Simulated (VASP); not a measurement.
Here is a VASP 6.6.1 calculation.

Contents of INCAR:

```
  PREC = Accurate
  ENCUT = 500
  EDIFF = 1E-7
  ISMEAR = 0
  SIGMA = 0.1
  LREAL = False
  LASPH = True
  NELM = 120
  ALGO = Normal
  ISIF = 3
  LWAVE = False
  LCHARG = False
  GGA = PE
  IBRION = 2
  NSW = 90
  EDIFFG = -0.04
  GGA_COMPAT = False
  NELMIN = 4
```

KPOINTS

```
Automatic mesh
0
Gamma
  4 4 4
```

File POSCAR:

```
Zr3Si
1.0
    0.0000000000      3.5162451700      3.5162451700
    3.5162451700      0.0000000000      3.5162451700
    3.5162451700      3.5162451700      0.0000000000
Zr Si
3 1
Direct
    0.2500000000      0.2500000000      0.2500000000
    0.7500000000      0.7500000000      0.7500000000
    0.5000000000      0.5000000000      0.5000000000
    0.0000000000      0.0000000000      0.0000000000
```

Potentials or basis: VASP PAW PBE potentials, release 64 (Zr_sv, Si).

Command:

```console
$ cat potpaw_PBE.64/Zr_sv/POTCAR potpaw_PBE.64/Si/POTCAR > POTCAR
$ mpirun -np 1 vasp_std > vasp.out
```

Task: What does it give for the relaxed cell?

Result: a = 4.834 Å, b = 4.834 Å, c = 4.834 Å, α = 60.00°, β = 60.00°, γ = 60.00°.

Task: What does it give for the space group after relaxing (to 0.1 Å)?

Result: Fm-3m (No. 225).

Final structure:
```yaml
crystal:
  lattice:
    - [0.00000, 3.41797, 3.41797]
    - [3.41797, 0.00000, 3.41797]
    - [3.41797, 3.41797, 0.00000]
  atoms:
    - { symbol: Zr, position: [0.25000, 0.25000, 0.25000] }
    - { symbol: Zr, position: [0.75000, 0.75000, 0.75000] }
    - { symbol: Zr, position: [0.50000, 0.50000, 0.50000] }
    - { symbol: Si, position: [0.00000, 0.00000, 0.00000] }
```

The PBE cell relaxation behind this (4 atoms in its input) took 63 s of wall time on one MPI rank of Intel Xeon 8481C. The host was shared, so the time is rough.
